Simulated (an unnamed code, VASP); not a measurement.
MgF2 in VASP and in the unnamed code

Contents of POSCAR:

```
MgF2
1.0
    4.6220159946      0.0000000000      0.0000000000
    0.0000000000      4.6220159946      0.0000000000
    0.0000000000      0.0000000000      2.9547284068
Mg F
2 4
Direct
    0.0000000000      0.0000000000      0.0000000000
    0.5000000000      0.5000000000      0.5000000000
    0.3014474035      0.3014474035      0.0000000000
    0.1985525965      0.8014474035      0.5000000000
    0.8014474035      0.1985525965      0.5000000000
    0.6985525965      0.6985525965      0.0000000000
```

The input INCAR.step1:

```
PREC = Accurate
ENCUT = 660
ISMEAR = 0
SIGMA = 0.01
LREAL = F
LASPH = T
NELM = 120
NBANDS = 25
GGA = PE
ALGO = Normal
EDIFF = 1E-5
LWAVE = T
LCHARG = F
GGA_COMPAT = F
```

The input INCAR.step2:

```
PREC = Accurate
ENCUT = 660
EDIFF = 1E-6
ISMEAR = 0
SIGMA = 0.01
LREAL = F
LASPH = T
NELM = 120
ALGO = Normal
ISIF = 2
LWAVE = F
LCHARG = F
METAGGA = R2SCAN
LMIXTAU = T
NBANDS = 25
ISTART = 1
GGA_COMPAT = F
```

KPOINTS

```
Automatic mesh
0
Gamma
  6 6 8
```

Input for the unnamed code:

```yaml
crystal:
  lattice:
    - [4.6220159946, 0.0, 0.0]
    - [0.0, 4.6220159946, 0.0]
    - [0.0, 0.0, 2.9547284068]
  atoms:
    - { symbol: Mg, position: [0.0, 0.0, 0.0] }
    - { symbol: Mg, position: [0.5, 0.5, 0.5] }
    - { symbol: F, position: [0.3014474035, 0.3014474035, 0.0] }
    - { symbol: F, position: [0.1985525965, 0.8014474035, 0.5] }
    - { symbol: F, position: [0.8014474035, 0.1985525965, 0.5] }
    - { symbol: F, position: [0.6985525965, 0.6985525965, 0.0] }
kpoints:
  mp_grid: { grid: [6, 6, 8] }
  band_path:
    path:
      - [0.0, 0.0, 0.0]
      - [0.0, 0.5, 0.0]
      - [0.5, 0.5, 0.0]
      - [0.0, 0.0, 0.5]
      - [0.0, 0.5, 0.5]
      - [0.5, 0.5, 0.5]
    npoints: 1
hamiltonian:
  xc: r2scan
scf:
  occupations: { method: fixed }
  n_extra_bands: 5
output:
  forces: true
  stress: true
  eigenvalues: true
  write_density: true
  write_potential: true
  elf: true
  volumetric_format: npy
```

Change from the starting cell: uniaxial_z strain -3.0%.

Alike in both runs: task single point; functional r2SCAN; k mesh 6 × 6 × 8; no spin polarisation.

```csv
,VASP,unnamed code
version,VASP 6.6.1,unnamed code
potentials or method,"VASP PAW PBE potentials, release 64 (Mg, F)","plane waves, PAW"
plane-wave cutoff (eV),660,500
occupations,"gaussian, width 0.01 eV",fixed
valence electrons in the cell,32,48
```

The unnamed code gave:

| Quantity | Value |
| --- | --- |
| gap on the k mesh at the Fermi level (eV) | 8.33 |
| pressure (GPa) | 3.7 |
| traceless stress, the component that is largest in VASP (GPa) | 3.10 |
| rms of the force components (eV/Å) | 0.000 |

Problem. Which values does VASP return?

Solution. gap on the k mesh at the Fermi level (eV): 8.29; pressure (GPa): 2.2; traceless stress, the component that is largest in VASP (GPa): 3.07; rms of the force components (eV/Å): 0.003.

VASP's potentials were made for PBE, not for r2SCAN. Atom by atom the forces differ by 0.003 eV/Å (rms over components). VASP's potentials hold 32 valence electrons a cell and the unnamed code's 48, so a difference there can come from the potentials and not from the codes.

How long it took:

|  | VASP | unnamed code |
| --- | --- | --- |
| wall time | not given | 5.3 s |
| run on | 1 core | 2 threads |
| processor | Intel Xeon 6975P-C (Granite Rapids) | AMD EPYC 7R13 (Zen 3) |
| launch command | `mpirun -np 1 vasp_std > vasp.out` | `dft run input.yaml --threads 2 --pin off --max-ram 20275MiB --backend cpu --events-out ev --progress --plain --runs-dir out` |

Each time is that of a single run on a host shared with other jobs, which can slow it. A time includes anything else that the run computed. The unnamed code was a development build. These times show the scale of the cost.
